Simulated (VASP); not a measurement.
SiRu2: single point with r2SCAN

The system is SiRu2.

```
Ru Si
1.0
    -2.84447    2.84447    2.42046
     2.84447   -2.84447    2.42046
     2.84447    2.84447   -2.42046
Ru Si
4 2
Direct
  0.84197 0.65803 0.50000
  0.34197 0.84197 0.18393
  0.15803 0.34197 0.50000
  0.65803 0.15803 0.81607
  0.75000 0.75000 0.00000
  0.25000 0.25000 0.00000
```

* Program: VASP 6.6.1
* Task: single point
* Functional: r2SCAN
* Potentials or basis: VASP PAW PBE potentials, release 64 (Ru_pv, Si)
* Cutoff: 520 eV
* k mesh: 10 × 10 × 10
* Occupations: gaussian, width 0.1 eV
* Spin: no spin polarisation

| Quantity | Value |
| --- | --- |
| Pressure | 0.8 GPa |
| Largest force | 0.011 eV/Å |
| Band gap on the k mesh | zero (bands 32 and 33 overlap by 0.85 eV) |

Forces in eV/Å, atoms in the order of the input:
```
Ru   0.008 -0.008  0.000
Ru  -0.008 -0.008  0.000
Ru  -0.008  0.008  0.000
Ru   0.008  0.008  0.000
Si   0.000  0.000  0.000
Si   0.000  0.000  0.000
```

Stress tensor (GPa, compression positive):
```
0.85 0.00 0.00
0.00 0.85 0.00
0.00 0.00 0.74
```

Levels at points of the mesh, in eV from the Fermi level:
| k point | band 29 | band 30 | band 31 | band 32 | band 33 | band 34 | band 35 | band 36 |
| --- | --- | --- | --- | --- | --- | --- | --- | --- |
| (0.00, 0.00, 0.00) | -1.49 | -0.97 | -0.68 | -0.68 | 0.21 | 2.25 | 3.28 | 3.28 |
| (0.50, 0.00, 0.00) | -0.71 | -0.71 | -0.08 | -0.08 | -0.01 | -0.01 | 0.78 | 0.78 |
| (0.50, 0.50, 0.00) | -1.53 | -1.05 | -0.35 | 0.21 | 0.74 | 0.77 | 1.77 | 2.41 |
| (0.50, 0.50, 0.50) | -1.61 | -1.61 | -0.59 | 0.38 | 0.45 | 0.45 | 0.52 | 0.52 |

Run time: 21 min on 1 thread of Intel Xeon 8259CL, with other jobs on the host, peak memory 0.39 GiB.

Caveat: the PAW data sets were made with another functional, which shifts forces and pressure a little.
